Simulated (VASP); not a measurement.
# Al32H (a cell with a defect) in VASP: notebook, part 2 of 2

VASP 6.6.1.

## 3. Single point, PBE

INCAR

```
PREC = Accurate ; ENCUT = 400
EDIFF = 1E-6 ; ISMEAR = 0
SIGMA = 0.05 ; LREAL = Auto
LASPH = T ; NELM = 120
ALGO = Normal ; ISIF = 2
LWAVE = F ; LCHARG = F
GGA = PE ; NBANDS = 70
GGA_COMPAT = F
```

KPOINTS

```
Automatic mesh
0
Gamma
  2 2 2
```

POSCAR

```
Al32H
1.0
    8.1000000000      0.0000000000      0.0000000000
    0.0000000000      8.1000000000      0.0000000000
    0.0000000000      0.0000000000      8.1000000000
Al H
32 1
Direct
    0.5007613580     -0.0042949383      0.0016716049
    0.7480337037      0.2470607407      0.0015954321
    0.7487487654     -0.0032683951      0.2474760494
    0.0011674074     -0.0016212346      0.0008682716
    0.2482127160      0.2525318519     -0.0005941975
    0.5037690123      0.4961719753      0.0011914815
    0.7550297531      0.7481625926     -0.0009941975
    0.2432229630      0.0141043210      0.2430907407
    0.5012212346      0.2460296296      0.2475313580
    0.7542343210      0.4945429630      0.2479243210
    0.5051413580      0.0007011111      0.5048719753
    0.7508060494      0.2502314815      0.5004867901
    0.7514376543     -0.0055492593      0.7512175309
    0.0016207407      0.4967462963      0.0013297531
    0.2503020988      0.7489807407     -0.0000869136
   -0.0003409877      0.2525408642      0.2480430864
    0.2501387654      0.4962244444      0.2499170370
    0.5186977778      0.7416054321      0.2426207407
    0.0019902469     -0.0042680247      0.5004964198
    0.2477348148      0.2460350617      0.5009346914
    0.5004630864      0.4973116049      0.5001741975
    0.7485330864      0.7470191358      0.5008802469
    0.2476720988     -0.0032886420      0.7484883951
    0.5007806173      0.2502041975      0.7505745679
    0.7480404938      0.4959335802      0.7477929630
    0.0002212346      0.7489990123      0.2500790123
    0.0014918519      0.4961740741      0.5035077778
    0.2427979012      0.7416697531      0.5183195062
    0.0018665432      0.2470633333      0.7477740741
    0.2481192593      0.4945945679      0.7539688889
    0.5011517284      0.7470301235      0.7482432099
   -0.0006943210      0.7481630864      0.7547938272
    0.3270912346      0.8227697531      0.3266819753
```

Potentials or basis: VASP PAW PBE potentials, release 64 (Al, H).

Started as:

```bash
$ cat potpaw_PBE.64/Al/POTCAR potpaw_PBE.64/H/POTCAR > POTCAR
$ mpirun -np 1 vasp_std > vasp.out
```

OUTCAR:

```text
PREC = Accurate
   ENCUT = 400
   EDIFF = 1E-6
   ISMEAR = 0
   LREAL = Auto
   LASPH = T
   NELM = 120
   ISIF = 2
   GGA = PE

 ion  position               nearest neighbor table
   1  0.501  0.996  0.002-   3 2.83  18 2.84   9 2.84  15 2.85   2 2.86   8 2.86  13 2.87   7 2.87
                            31 2.88  24 2.90  23 2.90   5 2.92
   2  0.748  0.247  0.002-   9 2.82   6 2.83  10 2.83   3 2.84  16 2.85  24 2.85   1 2.86   4 2.87
                            25 2.88  13 2.88  14 2.88  29 2.91
   3  0.749  0.997  0.247-  18 2.78   1 2.83   2 2.84   9 2.85   7 2.85   4 2.86  26 2.86  11 2.87
[... 808 lines left out ...]
  Total        2.7969586      3.7458579      2.8186456     -0.6529826     -0.6476332     -0.6596954
  in kB        8.4322129     11.2929350      8.4975943     -1.9685983     -1.9524710     -1.9888359
  external PRESSURE =       9.4075807 kB  Pullay stress =       0.0000000 kB

 VOLUME and BASIS-vectors are now :
 -----------------------------------------------------------------------------
  energy-cutoff  :      400.00
  volume of cell :      531.44
      direct lattice vectors                 reciprocal lattice vectors
     8.100000000  0.000000000  0.000000000     0.123456790  0.000000000  0.000000000
     0.000000000  8.100000000  0.000000000     0.000000000  0.123456790  0.000000000
     0.000000000  0.000000000  8.100000000     0.000000000  0.000000000  0.123456790

 POSITION                                       TOTAL-FORCE (eV/Angst)
 -----------------------------------------------------------------------------------
      4.05617      8.06521      0.01354        -0.002530     -0.005909     -0.001748
      6.05907      2.00119      0.01292        -0.002019     -0.002701     -0.000707
      6.06486      8.07353      2.00456        -0.003164     -0.004641     -0.004531
      0.00946      8.08687      0.00703        -0.009841     -0.001311     -0.009293
      2.01052      2.04551      8.09519        -0.002494      0.003177     -0.005521
      4.08053      4.01899      0.00965        -0.000868     -0.010179     -0.008005
[... 25 lines left out ...]
      8.09438      6.06012      6.11383        -0.008877      0.001843      0.004451
      2.64944      6.66444      2.64612         0.097871      0.090929      0.099186
 -----------------------------------------------------------------------------------
    total drift:                               -0.000359     -0.003722      0.000146

  FREE ENERGIE OF THE ION-ELECTRON SYSTEM (eV)
  ---------------------------------------------------
  free  energy   TOTEN  =      -122.3360377796 eV

  energy  without entropy=     -122.3064167058  energy(sigma->0) =     -122.32122724
```

OSZICAR:

```text
N       E                     dE             d eps       ncg     rms          rms(c)
DAV:   1     0.101217620925E+03    0.10122E+03   -0.28595E+04  1120   0.894E+02
DAV:   2    -0.111335991950E+03   -0.21255E+03   -0.19863E+03  1310   0.131E+02
DAV:   3    -0.123113878755E+03   -0.11778E+02   -0.11222E+02  1386   0.255E+01
DAV:   4    -0.123323913441E+03   -0.21003E+00   -0.20832E+00  1308   0.371E+00
DAV:   5    -0.123326772181E+03   -0.28587E-02   -0.28568E-02  1324   0.471E-01    0.776E+00
DAV:   6    -0.122672629547E+03    0.65414E+00   -0.30773E-01  1418   0.158E+00    0.448E+00
DAV:   7    -0.122366991373E+03    0.30564E+00   -0.68310E-01  1240   0.192E+00    0.933E-01
DAV:   8    -0.122344570279E+03    0.22421E-01   -0.91359E-02  1242   0.838E-01    0.614E-01
DAV:   9    -0.122336669277E+03    0.79010E-02   -0.19551E-02  1480   0.367E-01    0.289E-01
DAV:  10    -0.122336164472E+03    0.50480E-03   -0.73710E-03  1230   0.167E-01    0.174E-01
DAV:  11    -0.122336066277E+03    0.98196E-04   -0.18361E-04  1416   0.396E-02    0.838E-02
DAV:  12    -0.122336040325E+03    0.25952E-04   -0.12605E-04  1246   0.286E-02    0.145E-02
DAV:  13    -0.122336039341E+03    0.98376E-06   -0.28896E-05  1256   0.142E-02    0.681E-03
DAV:  14    -0.122336038292E+03    0.10496E-05   -0.20194E-06   828   0.439E-03    0.228E-03
DAV:  15    -0.122336037780E+03    0.51209E-06   -0.68720E-07   848   0.222E-03
   1 F= -.12233604E+03 E0= -.12232123E+03  d E =-.296211E-01
```

stdout:

```text
POSCAR found type information on POSCAR AlH
 POSCAR found :  2 types and      33 ions
 scaLAPACK will be used
 LDA part: xc-table for (Slater+PW92), standard interpolation
 POSCAR, INCAR and KPOINTS ok, starting setup
 FFT: planning ... GRIDC
 FFT: planning ... GRID_SOFT
 FFT: planning ... GRID
 WAVECAR not read
 entering main loop
```

It took 7 min on 1 thread of Intel Xeon 8259CL, shared host; peak memory 0.44 GiB.

Results:

| Quantity | Value |
| --- | --- |
| Free energy | -122.3360 eV |
| Pressure | 0.9 GPa |
| Largest force | 0.166 eV/Å |
| Band gap on the k mesh | zero (an odd number of electrons rules out a gap without spin polarisation) |

Forces on the atoms (eV/Å):
```
Al  -0.003 -0.006 -0.002
Al  -0.002 -0.003 -0.001
Al  -0.003 -0.005 -0.005
Al  -0.010 -0.001 -0.009
Al  -0.002  0.003 -0.006
Al  -0.001 -0.010 -0.008
Al   0.005  0.002 -0.008
Al  -0.015  0.006 -0.016
Al  -0.004 -0.004 -0.002
Al   0.002 -0.008 -0.003
Al   0.001  0.000  0.001
Al   0.000  0.004 -0.004
Al   0.002 -0.008  0.001
Al  -0.003 -0.002 -0.002
Al   0.001  0.001 -0.001
Al  -0.006  0.003 -0.003
Al   0.001  0.000  0.001
Al   0.008 -0.014 -0.019
Al  -0.003 -0.006 -0.002
Al  -0.001 -0.004 -0.003
Al  -0.005 -0.005 -0.004
Al  -0.003  0.001 -0.004
Al  -0.003 -0.004 -0.003
Al  -0.005  0.004 -0.001
Al  -0.004 -0.001 -0.004
Al  -0.002  0.001  0.000
Al  -0.009 -0.010 -0.001
Al  -0.018 -0.014  0.008
Al  -0.001 -0.002 -0.002
Al  -0.003 -0.009  0.002
Al  -0.004  0.001 -0.004
Al  -0.009  0.002  0.004
H    0.098  0.091  0.099
```

Stress tensor (GPa, compression positive):
```
 0.84 -0.20 -0.20
-0.20  1.13 -0.20
-0.20 -0.20  0.85
```

Levels at points of the mesh, in eV from the Fermi level:
| k point | band 44 | band 45 | band 46 | band 47 | band 48 | band 49 | band 50 | band 51 | band 52 | band 53 |
| --- | --- | --- | --- | --- | --- | --- | --- | --- | --- | --- |
| (0.00, 0.00, 0.00) | -0.41 | -0.39 | 0.36 | 0.45 | 0.45 | 0.51 | 0.55 | 0.55 | 1.13 | 1.35 |
| (0.50, 0.00, 0.00) | -0.69 | -0.29 | -0.06 | -0.04 | -0.02 | 0.04 | 0.06 | 0.07 | 0.10 | 1.24 |
| (0.00, 0.50, 0.00) | -0.70 | -0.29 | -0.08 | -0.04 | -0.03 | 0.05 | 0.06 | 0.08 | 0.11 | 1.26 |
| (0.00, 0.00, 0.50) | -0.69 | -0.29 | -0.06 | -0.04 | -0.02 | 0.04 | 0.06 | 0.07 | 0.10 | 1.24 |
| (0.50, 0.50, 0.00) | -0.97 | -0.21 | -0.08 | -0.07 | -0.05 | 0.80 | 1.07 | 1.10 | 1.13 | 1.17 |
| (0.00, 0.50, 0.50) | -0.97 | -0.21 | -0.08 | -0.07 | -0.05 | 0.80 | 1.07 | 1.09 | 1.13 | 1.17 |
| (0.50, 0.00, 0.50) | -0.97 | -0.21 | -0.08 | -0.07 | -0.05 | 0.75 | 1.11 | 1.13 | 1.17 | 1.18 |
| (0.50, 0.50, 0.50) | -0.41 | -0.40 | -0.40 | -0.39 | -0.39 | -0.39 | -0.39 | -0.38 | -0.38 | -0.36 |

Caveat: the k points lie up to 0.39 Å⁻¹ apart, too coarse for converged energies and pressures of a metal.

## 4. Single point, PBE

INCAR

```
SYSTEM = Al32H
PREC = Accurate ; ENCUT = 400
EDIFF = 1E-6 ; ISMEAR = 0
SIGMA = 0.05 ; LREAL = Auto
LASPH = .TRUE. ; NELM = 120
ALGO = Normal ; ISIF = 2
LWAVE = .FALSE. ; LCHARG = .TRUE.
GGA = PE ; LELF = .TRUE.
LVHAR = .TRUE. ; NBANDS = 70
GGA_COMPAT = .FALSE.
```

KPOINTS

```
Automatic mesh
0
G
  2 2 2
  0 0 0
```

POSCAR

```
Al32H
1.0
    8.1000000000      0.0000000000      0.0000000000
    0.0000000000      8.1000000000      0.0000000000
    0.0000000000      0.0000000000      8.1000000000
Al H
32 1
Direct
    0.5012755556     -0.0061102469      0.0023679012
    0.7485041975      0.2463683951      0.0021617284
    0.7487438272     -0.0052630864      0.2489316049
   -0.0010846914     -0.0038085185     -0.0013591358
    0.2484844444      0.2516458025     -0.0009069136
    0.5038927160      0.4932232099     -0.0003113580
    0.7543117284      0.7485274074     -0.0013682716
    0.2390639506      0.0087386420      0.2389046914
    0.5010479012      0.2449964198      0.2489991358
    0.7533062963      0.4926985185      0.2484544444
    0.5057443210     -0.0012828395      0.5054635802
    0.7510353086      0.2491422222      0.5018486420
    0.7514683951     -0.0059106173      0.7512562963
    0.0027935802      0.4967118519      0.0025239506
    0.2506577778      0.7496744444      0.0024356790
   -0.0006359259      0.2516580247      0.2482896296
    0.2508560494      0.4973769136      0.2506482716
    0.5150930864      0.7390386420      0.2401617284
    0.0026353086     -0.0060892593      0.5010150617
    0.2491998765      0.2449943210      0.5007859259
    0.5009451852      0.4970850617      0.5006601235
    0.7488437037      0.7480380247      0.5011717284
    0.2491435802     -0.0052729630      0.7484903704
    0.5021455556      0.2491230864      0.7508195062
    0.7488945679      0.4957820988      0.7486606173
    0.0026961728      0.7496748148      0.2504338272
   -0.0000344444      0.4932206173      0.5036081481
    0.2403406173      0.7390830864      0.5147464198
    0.0024167901      0.2463776543      0.7482630864
    0.2486537037      0.4927356790      0.7530627160
    0.5014232099      0.7480462963      0.7485859259
   -0.0010587654      0.7485292593      0.7540802469
    0.3608469136      0.8585051852      0.3605024691
```

Started as:

```bash
$ cat potpaw_PBE.64/Al/POTCAR potpaw_PBE.64/H/POTCAR > POTCAR
$ mpirun -np 1 vasp_std > vasp.out
```

Run time: 7.8 min. Hardware: 1 thread of Intel Xeon 8259CL, shared host; peak memory 0.44 GiB.

Results (log left out):

| Item | Value |
| --- | --- |
| Free energy | -122.4655 eV |
| Pressure | 0.9 GPa |
| Largest force | 0.238 eV/Å |
| Band gap on the k mesh | zero (an odd number of electrons rules out a gap without spin polarisation) |

Forces on the atoms (eV/Å):
```
Al  -0.002 -0.008 -0.001
Al  -0.003 -0.001 -0.001
Al  -0.006 -0.008  0.000
Al  -0.010 -0.009 -0.010
Al  -0.006 -0.003 -0.003
Al  -0.004 -0.010 -0.010
Al  -0.010  0.001 -0.006
Al  -0.009 -0.033 -0.009
Al  -0.002 -0.003  0.000
Al  -0.010 -0.004 -0.007
Al   0.002  0.002  0.002
Al  -0.006  0.000  0.004
Al  -0.005  0.003 -0.006
Al   0.002  0.000  0.002
Al  -0.005  0.002  0.007
Al  -0.004 -0.003 -0.007
Al  -0.002  0.007 -0.003
Al  -0.019 -0.012 -0.021
Al  -0.001 -0.007 -0.002
Al   0.000 -0.003 -0.002
Al  -0.002  0.002 -0.002
Al  -0.006  0.006 -0.001
Al   0.000 -0.008 -0.005
Al   0.003  0.001 -0.006
Al  -0.005 -0.001 -0.005
Al   0.006  0.002 -0.005
Al  -0.011 -0.011 -0.004
Al  -0.020 -0.011 -0.019
Al  -0.001 -0.001 -0.003
Al  -0.007 -0.004 -0.011
Al  -0.001  0.006 -0.006
Al  -0.007  0.001 -0.010
H    0.148  0.110  0.150
```

Stress tensor (GPa, compression positive):
```
 0.76 -0.15 -0.13
-0.15  1.12 -0.15
-0.13 -0.15  0.76
```

Levels at points of the mesh, in eV from the Fermi level:
| k point | band 45 | band 46 | band 47 | band 48 | band 49 | band 50 | band 51 | band 52 |
| --- | --- | --- | --- | --- | --- | --- | --- | --- |
| (0.00, 0.00, 0.00) | -0.36 | 0.47 | 0.48 | 0.49 | 0.55 | 0.55 | 0.56 | 1.04 |
| (0.50, 0.00, 0.00) | -0.40 | -0.06 | -0.04 | -0.03 | 0.06 | 0.07 | 0.08 | 0.09 |
| (0.00, 0.50, 0.00) | -0.39 | -0.06 | -0.03 | -0.02 | 0.00 | 0.06 | 0.09 | 0.12 |
| (0.00, 0.00, 0.50) | -0.40 | -0.06 | -0.04 | -0.03 | 0.06 | 0.07 | 0.08 | 0.09 |
| (0.50, 0.50, 0.00) | -0.13 | -0.08 | -0.06 | -0.05 | 0.77 | 1.08 | 1.10 | 1.15 |
| (0.00, 0.50, 0.50) | -0.13 | -0.08 | -0.06 | -0.05 | 0.78 | 1.08 | 1.10 | 1.15 |
| (0.50, 0.00, 0.50) | -0.13 | -0.08 | -0.06 | -0.05 | 0.69 | 1.12 | 1.12 | 1.14 |
| (0.50, 0.50, 0.50) | -0.40 | -0.39 | -0.39 | -0.38 | -0.38 | -0.38 | -0.38 | -0.37 |

Caveat: the k points lie up to 0.39 Å⁻¹ apart, too coarse for converged energies and pressures of a metal.

## 5. Overview

| cell | gap on the mesh (eV) | pressure (GPa) | largest force (eV/Å) |
| --- | --- | --- | --- |
| as given, atomic positions A | none | 0.7 | 0.03 |
| as given, atomic positions B | none | 0.9 | 0.17 |
| as given, atomic positions C | none | 0.9 | 0.24 |

Alike in all rows: task single point; level PBE; potentials or basis VASP PAW PBE potentials, release 64 (Al, H); no spin polarisation; k mesh 2 × 2 × 2; cutoff (eV) 400; smearing gaussian 0.05 eV.

Caveats: all runs use coarse meshes.

Absolute energies hang on the potentials; compare differences alone.
